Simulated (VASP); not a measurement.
# MgCd2SO2 (P-3m1) in VASP: a series of runs

Runs on MgCd2SO2. Level: PBE. Tasks: single point.

Everything below comes from runs of VASP 6.6.1. Logs are shortened: lines on timing, memory, paths and dates and some standing lists are left out, and cuts for length are marked.

### Step 1. The cell of the first run

Symmetry: P-3m1, No. 164, trigonal system. Conventional cell: a = 4.238 Å, b = 4.238 Å, c = 6.704 Å, α = 90.00°, β = 90.00°, γ = 120.00°. Mg (site symmetry -3m) has 2 O at 1.92 Å within 2.6 Å. Cd (site symmetry 3m) has 3 O at 2.46 Å and 3 S at 2.95 Å and 3 Mg at 2.98 Å within 3.2 Å. Within 1.9 Å of S (site symmetry -3m) lie 2 O at 1.43 Å. O (site symmetry 3m) has 1 S at 1.43 Å and 1 Mg at 1.92 Å within 2.0 Å.

The cell was generated, and may not be a known phase.

### Step 2. Single point, PBE

The input, INCAR:

```
SYSTEM = MgCd2SO2
PREC = Accurate ; ENCUT = 520
EDIFF = 1E-7 ; ISMEAR = 0
SIGMA = 0.1 ; LREAL = .False.
LASPH = .True. ; NELM = 100
ALGO = Normal ; ISIF = 2
LWAVE = .False. ; LCHARG = .True.
GGA = PE ; LELF = .True.
LVHAR = .True. ; NBANDS = 31
```

The input, KPOINTS:

```
regular mesh
0
Gamma
  6 6 4
  0 0 0
```

The input, POSCAR:

```
MgCd2SO2
1.0
    4.2381826000      0.0000000000      0.0000000000
   -2.1190913000      3.6703738000      0.0000000000
    0.0000000000      0.0000000000      6.7044040700
Mg Cd S O
1 2 1 2
Direct
    0.0000000000      0.0000000000      0.0000000000
    0.3333333300      0.6666666700      0.7461689400
    0.6666666700      0.3333333300      0.2538310600
    0.0000000000      0.0000000000      0.5000000000
    0.0000000000      0.0000000000      0.7128890200
    0.0000000000      0.0000000000      0.2871109800
```

Potentials or basis: VASP PAW PBE potentials, release 64 (Mg, Cd, S, O).

Run with:

```
> cat potpaw_PBE.64/Mg/POTCAR potpaw_PBE.64/Cd/POTCAR potpaw_PBE.64/S/POTCAR potpaw_PBE.64/O/POTCAR > POTCAR
> mpirun -np 1 vasp_std > vasp.out
```

OUTCAR:

```text
SYSTEM = MgCd2SO2
   PREC = Accurate
   ENCUT = 520
   EDIFF = 1E-7
   ISMEAR = 0
   LREAL = .False.
   LASPH = .True.
   NELM = 100
   ISIF = 2
   GGA = PE

 ion  position               nearest neighbor table
   1  0.000  0.000  0.000-   5 1.92   6 1.92   2 2.98   3 2.98   3 2.98   2 2.98   3 2.98   2 2.98

   2  0.333  0.667  0.746-   5 2.46   5 2.46   5 2.46   4 2.95   4 2.95   4 2.95   1 2.98   1 2.98
                             1 2.98
   3  0.667  0.333  0.254-   6 2.46   6 2.46   6 2.46   4 2.95   4 2.95   4 2.95   1 2.98   1 2.98
                             1 2.98
   4  0.000  0.000  0.500-   5 1.43   6 1.43   2 2.95   3 2.95   3 2.95   2 2.95   3 2.95   2 2.95

   5  0.000  0.000  0.713-   4 1.43   1 1.92   2 2.46   2 2.46   2 2.46
   6  0.000  0.000  0.287-   4 1.43   1 1.92   3 2.46   3 2.46   3 2.46

  LATTYP: Found a hexagonal cell.
 ALAT       =     4.2381826000
 C/A-ratio  =     1.5819054304

  Lattice vectors:

 A1 = (   4.2381826000,   0.0000000000,   0.0000000000)
 A2 = (  -2.1190913000,   3.6703738000,   0.0000000000)
 A3 = (   0.0000000000,   0.0000000000,   6.7044040700)

Analysis of symmetry for initial positions (statically):
=====================================================================
 Subroutine PRICEL returns:
 Original cell was already a primitive cell.

 Routine SETGRP: Setting up the symmetry group for a
 hexagonal supercell.

 Subroutine GETGRP returns: Found 12 space group operations
 (whereof 12 operations were pure point group operations)
 out of a pool of 24 trial point group operations.

The static configuration has the point symmetry D_3d.

Analysis of symmetry for dynamics (positions and initial velocities):
=====================================================================
 Subroutine PRICEL returns:
 Original cell was already a primitive cell.

 Routine SETGRP: Setting up the symmetry group for a
 hexagonal supercell.

 Subroutine GETGRP returns: Found 12 space group operations
 (whereof 12 operations were pure point group operations)
 out of a pool of 24 trial point group operations.

The dynamic configuration has the point symmetry D_3d.

 Subroutine INISYM returns: Found 12 space group operations
 (whereof 12 operations are pure point group operations),
 and found     1 'primitive' translations

----------------------------------------------------------------------------------------

                                     Primitive cell

  volume of cell :     104.2918

  direct lattice vectors                    reciprocal lattice vectors
     4.238182600  0.000000000  0.000000000     0.235950192  0.136225907  0.000000000
    -2.119091300  3.670373800  0.000000000     0.000000000  0.272451814  0.000000000
     0.000000000  0.000000000  6.704404070     0.000000000  0.000000000  0.149155688

  length of vectors
     4.238182600  4.238182602  6.704404070     0.272451814  0.272451814  0.149155688

  position of ions in fractional coordinates (direct lattice)
     0.000000000  0.000000000  0.000000000
     0.333333330  0.666666670  0.746168940
     0.666666670  0.333333330  0.253831060
     0.000000000  0.000000000  0.500000000
     0.000000000  0.000000000  0.712889020
     0.000000000  0.000000000  0.287110980

  ion indices of the primitive-cell ions
   primitive index   ion index
                 1           1
                 2           2
                 3           3
                 4           4
                 5           5
                 6           6

----------------------------------------------------------------------------------------

 KPOINTS: regular mesh

Automatic generation of k-mesh.
 Grid dimensions read from file:
 generate k-points for:    6    6    4

 Generating k-lattice:

  Cartesian coordinates                     Fractional coordinates (reciprocal lattice)
     0.039325032  0.022704318  0.000000000     0.166666667 -0.000000000  0.000000000
     0.000000000  0.045408636  0.000000000     0.000000000  0.166666667  0.000000000
     0.000000000  0.000000000  0.037288922     0.000000000  0.000000000  0.250000000

  Length of vectors
     0.045408636  0.045408636  0.037288922

  Shift w.r.t. Gamma in fractional coordinates (k-lattice)
     0.000000000  0.000000000  0.000000000

 Subroutine IBZKPT returns following result:
 ===========================================

 Found     24 irreducible k-points:

 Following reciprocal coordinates:
            Coordinates               Weight
  0.000000  0.000000  0.000000      1.000000
  0.166667 -0.000000  0.000000      6.000000
  0.333333 -0.000000  0.000000      6.000000
  0.500000 -0.000000  0.000000      3.000000
  0.166667  0.166667  0.000000      6.000000
  0.333333  0.166667  0.000000     12.000000
[... 16 lines left out ...]
  0.333333  0.166667  0.500000     12.000000
  0.333333  0.333333  0.500000      2.000000
   k-points           NKPTS =     24   k-points in BZ     NKDIM =     24   number of bands    NBANDS=     31
   number of dos      NEDOS =    301   number of ions     NIONS =      6
   total plane-waves  NPLWV =  51200
   dimension x,y,z NGX =    32 NGY =   32 NGZ =   50
   dimension x,y,z NGXF=    64 NGYF=   64 NGZF=  100
   ions per type =               1   2   1   2
   NGX,Y,Z   is equivalent  to a cutoff of  12.55, 12.55, 12.40 a.u.
   NGXF,Y,Z  is equivalent  to a cutoff of  25.10, 25.10, 24.80 a.u.
 SYSTEM =  MgCd2SO2
   PREC   = accura    normal or accurate (medium, high low for compatibility)
   ISTART =      0    job   : 0-new  1-cont  2-samecut
   ICHARG =      2    charge: 1-file 2-atom 10-const
   ISPIN  =      1    spin polarized calculation?
   LNONCOLLINEAR =      F non collinear calculations
   LSORBIT =      F    spin-orbit coupling
   LASPH  =      T    aspherical Exc in radial PAW
   ENCUT  =  520.0 eV  38.22 Ry    6.18 a.u.   7.88  7.88 12.47*2*pi/ulx,y,z
   NELM   =    100;   NELMIN=  2; NELMDL= -5     # of ELM steps
   EDIFF  = 0.1E-06   stopping-criterion for ELM
   LREAL  =      F    real-space projection
   EDIFFG = 0.1E-05   stopping-criterion for IOM
   NSW    =      0    number of steps for IOM
   IBRION =     -1    ionic relax: 0-MD 1-quasi-New 2-CG
   NFREE  =      0    steps in history (QN), initial steepest desc. (CG)
   ISIF   =      2    stress and relaxation
   ISYM   =      2    0-nonsym 1-usesym 2-fastsym
   POTIM  = 0.5000    time-step for ionic-motion
   TEBEG  =    0.0;   TEEND  =   0.0 temperature during run
   PSTRESS=    0.0 pullay stress
   NELECT =      44.0000    total number of electrons
   NUPDOWN=      -1.0000    fix difference up-down
   EMIN   =  10.00;   EMAX   =-10.00  energy-range for DOS
   EFERMI =   0.00;   METHOD = LEGACY
   ISMEAR =     0;   SIGMA  =   0.10  broadening in eV -4-tet -1-fermi 0-gaus
   EFERMI_NEDOS =   21; number of points for ismear=-14 and -15
   IALGO  =     38    algorithm
   IMIX   =      4    mixing-type and parameters
     AMIX     =   0.40;   BMIX     =  1.00
     AMIX_MAG =   1.60;   BMIX_MAG =  1.00
  volume/ion in A,a.u.               =      17.38       117.30
  Fermi-wavevector in a.u.,A,eV,Ry     =   1.227842  2.320284 20.512075  1.507595
  Thomas-Fermi vector in A             =   2.362790
   LORBIT       =      0    0 simple, 1 ext, 2 COOP (PROOUT), +10 PAW based schemes
   GGA     = PE    functional components
   LHFCALC =     F    Hartree Fock is set to
   AEXX    =    0.0000 exact exchange contribution
   IVDW    =     0    specifies the selected vdW correction
   LEPSILON=     F    determine dielectric tensor
   LRPA    =     F    only Hartree local field effects (RPA)
 non-spin polarized calculation
 Gauss-broadening in eV      SIGMA  =   0.10
  energy-cutoff  :      520.00
  volume of cell :      104.29
 maximum number of plane-waves:      2820
   NGX = 15   NGY = 15   NGZ = 25

 number of electron      44.0000004 magnetization

 Free energy of the ion-electron system (eV)
  ---------------------------------------------------
  ext. energy  EPLUGINS =         0.00000000
  ---------------------------------------------------
  free energy    TOTEN  =       -14.16856080 eV

  energy without entropy =      -14.13836037  energy(sigma->0) =      -14.15346059

 E-fermi :   3.5729     XC(G=0):  -9.8165

 val. band max:        3.5508629546   @ k =   0.3333   0.1667   0.2500
 cond. band min:       3.5842125949   @ k =   0.1667   0.1667   0.2500
 fundamental gap:      0.0333496402
 Fermi energy:         3.5729308346

 k-point     1 :       0.0000    0.0000    0.0000
  band No.  band energies     occupation
      1     -21.1434      2.00000
      2     -19.6608      2.00000
      3      -9.4634      2.00000
      4      -6.5119      2.00000
      5      -6.2647      2.00000
      6      -6.2647      2.00000
[... 23 lines left out ...]
     30      10.8584      0.00000
     31      11.3714      0.00000

 k-point     2 :       0.1667   -0.0000    0.0000
  band No.  band energies     occupation
      1     -21.1345      2.00000
      2     -19.6541      2.00000
      3      -9.4450      2.00000
      4      -6.5211      2.00000
      5      -6.2298      2.00000
      6      -6.1890      2.00000
[... 23 lines left out ...]
     30      10.4868      0.00000
     31      11.3221      0.00000

 k-point     3 :       0.3333   -0.0000    0.0000
  band No.  band energies     occupation
      1     -21.1168      2.00000
      2     -19.6408      2.00000
      3      -9.4084      2.00000
      4      -6.5531      2.00000
      5      -6.0624      2.00000
      6      -6.0193      2.00000
[... 23 lines left out ...]
     30      10.5259      0.00000
     31      11.8027      0.00000

 k-point     4 :       0.5000   -0.0000    0.0000
  band No.  band energies     occupation
      1     -21.1080      2.00000
      2     -19.6343      2.00000
      3      -9.3901      2.00000
      4      -6.5722      2.00000
      5      -5.9237      2.00000
      6      -5.8738      2.00000
[... 635 lines left out ...]
     30      10.7468      0.00000
     31      10.7623      0.00000

 k-point    23 :       0.3333    0.1667    0.5000
  band No.  band energies     occupation
      1     -21.0930      2.00000
      2     -19.6600      2.00000
      3      -9.1768      2.00000
      4      -6.8889      2.00000
      5      -5.9287      2.00000
      6      -5.9152      2.00000
[... 23 lines left out ...]
     30      10.4474      0.00000
     31      11.0967      0.00000

 k-point    24 :       0.3333    0.3333    0.5000
  band No.  band energies     occupation
      1     -21.0887      2.00000
      2     -19.6565      2.00000
      3      -9.1671      2.00000
      4      -6.8820      2.00000
      5      -5.8603      2.00000
      6      -5.8603      2.00000
[... 23 lines left out ...]
     30      11.1682      0.00000
     31      11.1682      0.00000

------------------------ aborting loop because EDIFF is reached ----------------------------------------

  FORCE on cell =-STRESS in cart. coord.  units (eV):
  Direction    XX          YY          ZZ          XY          YZ          ZX
  --------------------------------------------------------------------------------------
  -------------------------------------------------------------------------------------
  Total        7.0303423      7.0303423     36.4262649     -0.0000000      0.0000000      0.0000000
  in kB      108.0032718    108.0032720    559.5966200     -0.0000000      0.0000000      0.0000000
  external PRESSURE =     258.5343879 kB  Pullay stress =       0.0000000 kB

 VOLUME and BASIS-vectors are now :
 -----------------------------------------------------------------------------
  energy-cutoff  :      520.00
  volume of cell :      104.29
      direct lattice vectors                 reciprocal lattice vectors
     4.238182600  0.000000000  0.000000000     0.235950192  0.136225907  0.000000000
    -2.119091300  3.670373800  0.000000000     0.000000000  0.272451814  0.000000000
     0.000000000  0.000000000  6.704404070     0.000000000  0.000000000  0.149155688

 POSITION                                       TOTAL-FORCE (eV/Angst)
 -----------------------------------------------------------------------------------
      0.00000      0.00000      0.00000         0.000000      0.000000      0.000000
     -0.00000      2.44692      5.00262         0.000000      0.000000      0.331858
      2.11909      1.22346      1.70179        -0.000000     -0.000000     -0.331858
      0.00000      0.00000      3.35220         0.000000      0.000000      0.000000
      0.00000      0.00000      4.77950         0.000000      0.000000     10.591597
      0.00000      0.00000      1.92491         0.000000     -0.000000    -10.591597
 -----------------------------------------------------------------------------------
    total drift:                                0.000000      0.000000      0.000000

  FREE ENERGIE OF THE ION-ELECTRON SYSTEM (eV)
  ---------------------------------------------------
  free  energy   TOTEN  =       -14.1685608033 eV

  energy  without entropy=      -14.1383603750  energy(sigma->0) =      -14.15346059
```

Run time: 1.8 min. Hardware: 1 thread of Intel Xeon 8259CL, shared host; peak memory 0.26 GiB.

Results:

* Free energy: -14.1686 eV
* Pressure: 25.9 GPa
* Largest force: 10.592 eV/Å
* Band gap on the k mesh: zero (bands 22 and 23 overlap by 0.82 eV)

Forces on the atoms (eV/Å):
```
Mg    0.000   0.000   0.000
Cd    0.000   0.000   0.332
Cd    0.000   0.000  -0.332
S     0.000   0.000   0.000
O     0.000   0.000  10.592
O     0.000   0.000 -10.592
```

Caveat: the stress differs along the axes, from 11 to 56 GPa; forces of over 1 eV/Å act on the atoms, so gaps and moduli don't describe the material at rest.

(Continued in part 2 of 2.)

The gap in the log of VASP goes by the Fermi energy; the results here count the filled bands.